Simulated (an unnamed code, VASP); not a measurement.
# Two plane-wave programs on Bi

```
Bi
1.0
     4.67517    0.00000    0.00000
    -2.33759    4.04882    0.00000
     0.00000    0.00000   11.82900
Bi
2
Direct
  0.33333 0.66667 0.25000
  0.66667 0.33333 0.75000
```

Change from the starting cell: equal xx and yy strain of +3 %, PAW files.

Alike in both runs: task electric field gradients; functional PBEsol; k mesh 9 × 9 × 3; occupations fermi-dirac, width 0.03 eV; no spin polarisation.

|  | VASP | unnamed code |
| --- | --- | --- |
| version | VASP 6.6.1 | unnamed code |
| potentials or method | VASP PAW PBE potentials, release 64 (Bi_d) | PAW with the unnamed code's default frozen-core files, scalar-relativistic |
| plane-wave cutoff (eV) | 520 | 420 |
| valence electrons in the cell | 30 | 30 |

VASP gave:

```
pressure (GPa)                                                : -3.2
traceless stress, the component that is largest in VASP (GPa) : 2.75
size of Vzz on the site where it differs most (V/Å²)          : 140.8
```

Problem. What did the unnamed code give for the same quantities?

Solution. Pressure (GPa): -3.1; traceless stress, the component that is largest in VASP (GPa): 2.75; size of Vzz on the site where it differs most (V/Å²): 136.7.

VASP's potentials were made for PBE, not for PBEsol.

Neither program's run includes spin-orbit coupling.

Cost of the runs:

- unnamed code: 5.6 s of wall time on 1 thread of an Intel Xeon 6975P-C (Granite Rapids), started by `dft run input.yaml --threads 1 --pin off --max-ram 3072MiB --backend cpu --events-out ev --progress --plain --runs-dir out`.

Each run was timed once on a shared host, so it is rough. A run may also have computed things that aren't shown. The unnamed code was a development build.
